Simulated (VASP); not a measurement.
# Se (R-3) in VASP: relaxation of the atoms with PBEsol

Aim: the relaxation of the atoms of Se with PBEsol.

Everything below comes from runs of VASP 6.6.1. Logs are shortened: lines on timing, memory, paths and dates and some standing lists are left out, and cuts for length are marked.

### 1 The cell of the first run

Symmetry: R-3, No. 148, trigonal system. Conventional cell: a = 11.024 Å, b = 11.024 Å, c = 4.704 Å, α = 90.00°, β = 90.00°, γ = 120.00°. Se (site symmetry 1) has 4 Se at 2.45 to 3.15 Å within 3.2 Å.

### 2 Relaxation of the atoms, PBEsol (equal strain along all axes, cell held: +3.0 %)

INCAR reads:

```
SYSTEM = Se
  PREC = Accurate
  ENCUT = 520
  EDIFF = 1E-7
  ISMEAR = 0
  SIGMA = 0.02
  LREAL = .False.
  LASPH = .True.
  NELM = 60
  ALGO = Normal
  ISIF = 2
  LWAVE = .False.
  LCHARG = .False.
  GGA = PS
  IBRION = 2
  NSW = 60
  EDIFFG = -0.008
  KPAR = 4
```

KPOINTS reads:

```
regular mesh
0
Gamma
  6 6 6
  0 0 0
```

POSCAR reads:

```
Se
1.0
    5.5120062507      3.1823582926      1.5678899944
   -5.5120062507      3.1823582926      1.5678899944
    0.0000000000     -6.3647165852      1.5678899942
Se
6
Direct
    0.2942258422      0.1604982977      0.9056489132
    0.9056489132      0.2942258422      0.1604982977
    0.1604982977      0.9056489132      0.2942258422
    0.7057741578      0.8395017023      0.0943510868
    0.0943510868      0.7057741578      0.8395017023
    0.8395017023      0.0943510868      0.7057741578
```

Potentials or basis: VASP PAW PBE potentials, release 64 (Se).

Launch:

```bash
$ cat potpaw_PBE.64/Se/POTCAR > POTCAR
$ mpirun -np 4 vasp_std > vasp.out
```

OUTCAR:

```text
SYSTEM = Se
   PREC = Accurate
   ENCUT = 520
   EDIFF = 1E-7
   ISMEAR = 0
   LREAL = .False.
   LASPH = .True.
   NELM = 60
   ISIF = 2
   GGA = PS
   IBRION = 2
   NSW = 60
   EDIFFG = -0.008

 ion  position               nearest neighbor table
   1  0.294  0.160  0.906-   6 2.45   5 2.45
   2  0.906  0.294  0.160-   6 2.45   4 2.45
   3  0.160  0.906  0.294-   5 2.45   4 2.45
   4  0.706  0.840  0.094-   3 2.45   2 2.45
   5  0.094  0.706  0.840-   3 2.45   1 2.45
   6  0.840  0.094  0.706-   2 2.45   1 2.45

  LATTYP: Found a trigonal (rhomboedric) cell.
 ALAT       =     6.5549901788
 COS(alpha) =    -0.4141820086

  Lattice vectors:

 A1 = (   5.5120062507,   3.1823582926,   1.5678899944)
 A2 = (  -5.5120062507,   3.1823582926,   1.5678899944)
 A3 = (   0.0000000000,  -6.3647165852,   1.5678899942)

Analysis of symmetry for initial positions (statically):
=====================================================================
 Subroutine PRICEL returns:
 Original cell was already a primitive cell.

 Routine SETGRP: Setting up the symmetry group for a
 trigonal (rhombohedral) supercell.

 Subroutine GETGRP returns: Found  6 space group operations
 (whereof  6 operations were pure point group operations)
 out of a pool of 12 trial point group operations.

The static configuration has the point symmetry S_6 .

Analysis of symmetry for dynamics (positions and initial velocities):
=====================================================================
 Subroutine PRICEL returns:
 Original cell was already a primitive cell.

 Routine SETGRP: Setting up the symmetry group for a
 trigonal (rhombohedral) supercell.

 Subroutine GETGRP returns: Found  6 space group operations
 (whereof  6 operations were pure point group operations)
 out of a pool of 12 trial point group operations.

The dynamic configuration has the point symmetry S_6 .

 Subroutine INISYM returns: Found  6 space group operations
 (whereof  6 operations are pure point group operations),
 and found     1 'primitive' translations

----------------------------------------------------------------------------------------

                                     Primitive cell

  volume of cell :     165.0158

  direct lattice vectors                    reciprocal lattice vectors
     5.512006251  3.182358293  1.567889994     0.090711073  0.052372062  0.212599949
    -5.512006251  3.182358293  1.567889994    -0.090711073  0.052372062  0.212599949
     0.000000000 -6.364716585  1.567889994     0.000000000 -0.104744125  0.212599949

  length of vectors
     6.554990179  6.554990179  6.554990179     0.237002258  0.237002258  0.237002258

  position of ions in fractional coordinates (direct lattice)
     0.294225842  0.160498298  0.905648913
     0.905648913  0.294225842  0.160498298
     0.160498298  0.905648913  0.294225842
     0.705774158  0.839501702  0.094351087
     0.094351087  0.705774158  0.839501702
     0.839501702  0.094351087  0.705774158

  ion indices of the primitive-cell ions
   primitive index   ion index
                 1           1
                 2           2
                 3           3
                 4           4
                 5           5
                 6           6

----------------------------------------------------------------------------------------

 KPOINTS: regular mesh

Automatic generation of k-mesh.
 Grid dimensions read from file:
 generate k-points for:    6    6    6

 Generating k-lattice:

  Cartesian coordinates                     Fractional coordinates (reciprocal lattice)
     0.015118512  0.008728677  0.035433325     0.166666667  0.000000000  0.000000000
    -0.015118512  0.008728677  0.035433325     0.000000000  0.166666667  0.000000000
     0.000000000 -0.017457354  0.035433325     0.000000000  0.000000000  0.166666667

  Length of vectors
     0.039500376  0.039500376  0.039500376

  Shift w.r.t. Gamma in fractional coordinates (k-lattice)
     0.000000000  0.000000000  0.000000000

 Subroutine IBZKPT returns following result:
 ===========================================

 Found     40 irreducible k-points:

 Following reciprocal coordinates:
            Coordinates               Weight
  0.000000  0.000000  0.000000      1.000000
  0.166667  0.000000 -0.000000      6.000000
  0.333333  0.000000 -0.000000      6.000000
  0.500000  0.000000 -0.000000      3.000000
  0.166667  0.166667 -0.000000      6.000000
  0.333333  0.166667 -0.000000      6.000000
[... 16 lines left out ...]
  0.333333  0.333333  0.166667      6.000000
  0.500000  0.333333  0.166667      6.000000
 [... further k-points ...]
   k-points           NKPTS =     40   k-points in BZ     NKDIM =     40   number of bands    NBANDS=     22
   number of dos      NEDOS =    301   number of ions     NIONS =      6
   total plane-waves  NPLWV = 125000
   dimension x,y,z NGX =    50 NGY =   50 NGZ =   50
   dimension x,y,z NGXF=   100 NGYF=  100 NGZF=  100
   ions per type =               6
   NGX,Y,Z   is equivalent  to a cutoff of  12.68, 12.68, 12.68 a.u.
   NGXF,Y,Z  is equivalent  to a cutoff of  25.36, 25.36, 25.36 a.u.
 SYSTEM =  Se
   PREC   = accura    normal or accurate (medium, high low for compatibility)
   ISTART =      0    job   : 0-new  1-cont  2-samecut
   ICHARG =      2    charge: 1-file 2-atom 10-const
   ISPIN  =      1    spin polarized calculation?
   LNONCOLLINEAR =      F non collinear calculations
   LSORBIT =      F    spin-orbit coupling
   LASPH  =      T    aspherical Exc in radial PAW
   ENCUT  =  520.0 eV  38.22 Ry    6.18 a.u.  12.19 12.19 12.19*2*pi/ulx,y,z
   NELM   =     60;   NELMIN=  2; NELMDL= -5     # of ELM steps
   EDIFF  = 0.1E-06   stopping-criterion for ELM
   LREAL  =      F    real-space projection
   EDIFFG = -.8E-02   stopping-criterion for IOM
   NSW    =     60    number of steps for IOM
   IBRION =      2    ionic relax: 0-MD 1-quasi-New 2-CG
   NFREE  =      1    steps in history (QN), initial steepest desc. (CG)
   ISIF   =      2    stress and relaxation
   ISYM   =      2    0-nonsym 1-usesym 2-fastsym
   POTIM  = 0.5000    time-step for ionic-motion
   TEBEG  =    0.0;   TEEND  =   0.0 temperature during run
   PSTRESS=    0.0 pullay stress
   NELECT =      36.0000    total number of electrons
   NUPDOWN=      -1.0000    fix difference up-down
   EMIN   =  10.00;   EMAX   =-10.00  energy-range for DOS
   EFERMI =   0.00;   METHOD = LEGACY
   ISMEAR =     0;   SIGMA  =   0.02  broadening in eV -4-tet -1-fermi 0-gaus
   EFERMI_NEDOS =   21; number of points for ismear=-14 and -15
   IALGO  =     38    algorithm
   IMIX   =      4    mixing-type and parameters
     AMIX     =   0.40;   BMIX     =  1.00
     AMIX_MAG =   1.60;   BMIX_MAG =  1.00
  volume/ion in A,a.u.               =      27.50       185.60
  Fermi-wavevector in a.u.,A,eV,Ry     =   0.985524  1.862370 13.214757  0.971257
  Thomas-Fermi vector in A             =   2.116837
   LORBIT       =      0    0 simple, 1 ext, 2 COOP (PROOUT), +10 PAW based schemes
   GGA     = PS    functional components
   LHFCALC =     F    Hartree Fock is set to
   AEXX    =    0.0000 exact exchange contribution
   IVDW    =     0    specifies the selected vdW correction
   LEPSILON=     F    determine dielectric tensor
   LRPA    =     F    only Hartree local field effects (RPA)
 conjugate gradient relaxation of ions
 non-spin polarized calculation
 Gauss-broadening in eV      SIGMA  =   0.02
  energy-cutoff  :      520.00
  volume of cell :      165.02
 maximum number of plane-waves:      4458
 NGX is ok and might be reduce to    50

--------------------------------------- Ionic step        1  -------------------------------------------

 number of electron      35.9999998 magnetization

 Free energy of the ion-electron system (eV)
  ---------------------------------------------------
  ext. energy  EPLUGINS =         0.00000000
  ---------------------------------------------------
  free energy    TOTEN  =       -22.82026911 eV

  energy without entropy =      -22.82026911  energy(sigma->0) =      -22.82026911

------------------------ aborting loop because EDIFF is reached ----------------------------------------

  FORCE on cell =-STRESS in cart. coord.  units (eV):
  Direction    XX          YY          ZZ          XY          YZ          ZX
  --------------------------------------------------------------------------------------
  -------------------------------------------------------------------------------------
  Total       -3.5283083     -3.5283083     -1.8249983      0.0000007     -0.0000000      0.0000000
  in kB      -34.2571707    -34.2571707    -17.7193358      0.0000072     -0.0000000      0.0000000
  external PRESSURE =     -28.7445591 kB  Pullay stress =       0.0000000 kB
[... 305 lines left out ...]
  energy  without entropy=      -22.8550491755  energy(sigma->0) =      -22.85504918

--------------------------------------- Ionic step        9  -------------------------------------------

 number of electron      35.9999998 magnetization

 Free energy of the ion-electron system (eV)
  ---------------------------------------------------
  ext. energy  EPLUGINS =         0.00000000
  ---------------------------------------------------
  free energy    TOTEN  =       -22.85506264 eV

  energy without entropy =      -22.85506264  energy(sigma->0) =      -22.85506264

 E-fermi :   2.2104     XC(G=0):  -8.9799

 val. band max:        2.1067243420   @ k =   0.5000   0.0000  -0.0000
 cond. band min:       3.3073756982   @ k =  -0.1667   0.1667   0.1667
 fundamental gap:      1.2006513562
 Fermi energy:         2.2104113669

 k-point     1 :       0.0000    0.0000    0.0000
  band No.  band energies     occupation
      1     -13.3492      2.00000
      2     -11.4645      2.00000
      3     -11.4645      2.00000
      4      -9.5394      2.00000
      5      -9.5394      2.00000
      6      -8.3781      2.00000
[... 574 lines left out ...]
      6      -7.7658      2.00000
[... 14 lines left out ...]
     21       4.2858      0.00000
     22       4.9912      0.00000

 [... further k-points ...]

------------------------ aborting loop because EDIFF is reached ----------------------------------------

  FORCE on cell =-STRESS in cart. coord.  units (eV):
  Direction    XX          YY          ZZ          XY          YZ          ZX
  --------------------------------------------------------------------------------------
  -------------------------------------------------------------------------------------
  Total       -1.5411519     -1.5411519     -0.6723728      0.0000008     -0.0000000     -0.0000000
  in kB      -14.9634043    -14.9634043     -6.5282248      0.0000081     -0.0000000     -0.0000000
  external PRESSURE =     -12.1516778 kB  Pullay stress =       0.0000000 kB
[... 21 lines left out ...]
  FREE ENERGIE OF THE ION-ELECTRON SYSTEM (eV)
  ---------------------------------------------------
  free  energy   TOTEN  =       -22.8550626393 eV

  energy  without entropy=      -22.8550626393  energy(sigma->0) =      -22.85506264

 reached required accuracy - stopping structural energy minimisation
```

It took 4.3 min on 4 MPI ranks of Intel Xeon Platinum 8488C (Sapphire Rapids), shared host; peak memory 0.41 GiB.

Results:

```
Free energy               : -22.8551 eV
Energy gained by relaxing : 5.8 meV/atom
Ionic steps               : 9
Pressure after relaxing   : -1.2 GPa
Band gap on the k mesh    : 1.20 eV (least direct gap 1.31 eV)
```

The path:
```csv
step,energy change (eV),largest force (eV/Å),pressure (GPa)
1,0.0000,0.3328,-2.87
2,-0.0249,0.1799,-2.10
3,-0.0338,0.0346,-1.29
4,-0.0338,0.0349,-1.25
5,-0.0342,0.0277,-1.24
6,-0.0347,0.0121,-1.20
7,-0.0343,0.0276,-1.11
8,-0.0348,0.0080,-1.17
9,-0.0348,0.0016,-1.22
```

Final structure:
```
Se
1.0
     5.51201    3.18236    1.56789
    -5.51201    3.18236    1.56789
     0.00000   -6.36472    1.56789
Se
6
Direct
  0.28792 0.15492 0.90381
  0.90381 0.28792 0.15492
  0.15492 0.90381 0.28792
  0.71208 0.84508 0.09619
  0.09619 0.71208 0.84508
  0.84508 0.09619 0.71208
```

Caveat: the cell differs from its parent crystal (equal strain along all axes, cell held: +3.0 %); this functional lacks dispersion, which holds the molecules together, so the pressure and a relaxed volume are unreliable; the PAW data sets were made with another functional, which shifts forces and pressure a little. A k mesh can miss the band edges.
